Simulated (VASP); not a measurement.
SrTlBr3:

```
Sr Tl Br
1.0
     5.58869    0.00000    0.00000
     0.00000    5.58869    0.00000
     0.00000    0.00000    5.58869
Sr Tl Br
1 1 3
Direct
  0.00000 0.00000 0.00000
  0.50000 0.50000 0.50000
  0.00000 0.50000 0.50000
  0.50000 0.00000 0.50000
  0.50000 0.50000 0.00000
```

The cell was generated, and may not be a known phase.

| Item | Value |
| --- | --- |
| Program | VASP 6.6.1 |
| Task | relaxation of cell and atoms |
| Functional | PBE |
| Potentials or basis | VASP PAW PBE potentials, release 64 (Sr_sv, Tl_d, Br) |
| Cutoff | 500 eV |
| k mesh | 4 × 4 × 4 |
| Occupations | gaussian, width 0.1 eV |
| Spin | no spin polarisation |

At the start: pressure 4.9 GPa; volume 34.91 Å³/atom.

Q: How do energy, volume and symmetry change on relaxing?

A: Over 3 steps the energy falls by 89.8 meV/atom and the volume is 42.14 Å³/atom (+20.7 %); space group Pm-3m (No. 221, to 0.1 Å) before and after.

The path:
```tsv
step	energy change (eV)	largest force (eV/Å)	pressure (GPa)	volume (Å³)
1	0.0000	0.0000	4.87	174.55
2	-0.4357	0.0000	0.62	202.74
3	-0.4492	0.0000	-0.05	210.72
```

Final structure:
```yaml
crystal:
  lattice:
    - [5.95072, 0.00000, 0.00000]
    - [0.00000, 5.95072, 0.00000]
    - [0.00000, 0.00000, 5.95072]
  atoms:
    - { symbol: Sr, position: [0.00000, 0.00000, 0.00000] }
    - { symbol: Tl, position: [0.50000, 0.50000, 0.50000] }
    - { symbol: Br, position: [0.00000, 0.50000, 0.50000] }
    - { symbol: Br, position: [0.50000, 0.00000, 0.50000] }
    - { symbol: Br, position: [0.50000, 0.50000, 0.00000] }
```

Caveat: the volume moved by over 15 % at a fixed basis, so the end points are rough.

Timing: the PBE cell relaxation behind this (5 atoms in its input) took 2.7 min (wall time) on one MPI rank of Intel Xeon 8481C. Launch command: `mpirun -np 1 vasp_std > vasp.out`. The host was shared, so the time is rough.
